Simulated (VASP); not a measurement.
The system is YIn.

```
Y In
1.0
     3.75942    0.00000    0.00000
     0.00000    3.75942    0.00000
     0.00000    0.00000    3.75942
Y In
1 1
Direct
  0.53748 0.52846 0.52066
  0.97075 0.00222 0.02229
```

- Program: VASP 6.6.1
- Task: relaxation of the atoms
- Functional: LDA
- Potentials or basis: VASP PAW LDA potentials, release 64 (Y_sv, In_d)
- Cutoff: 450 eV
- k mesh: 6 × 6 × 6
- Occupations: fermi-dirac, width 0.05 eV
- Spin: no spin polarisation

At the start: pressure -3.6 GPa; volume 26.57 Å³/atom.

**Question.** Where does the relaxation end?

**Answer.** Over 6 steps the energy falls by 45.9 meV/atom; space group Pm (No. 6, to 0.1 Å) before, Pm-3m (No. 221, to 0.1 Å).

The path:
```csv
step,energy change (eV),largest force (eV/Å),pressure (GPa)
1,0.0000,0.7107,-3.60
2,-0.0417,0.5099,-4.08
3,-0.0916,0.0230,-4.67
4,-0.0916,0.0202,-4.68
5,-0.0917,0.0126,-4.67
6,-0.0917,0.0012,-4.68
```

Final structure:
```
Y In
1.0
     3.75942    0.00000    0.00000
     0.00000    3.75942    0.00000
     0.00000    0.00000    3.75942
Y In
1 1
Cartesian
  1.8954 1.9374 1.9604
  0.0152 0.0576 0.0808
```

The LDA relaxation behind this (2 atoms in its input) needed 3.6 min of wall time on one MPI rank of AMD EPYC 7R43 (Zen 3). The command was `mpirun -np 1 vasp_std > vasp.out`. The host was shared with other jobs, which can slow a run.
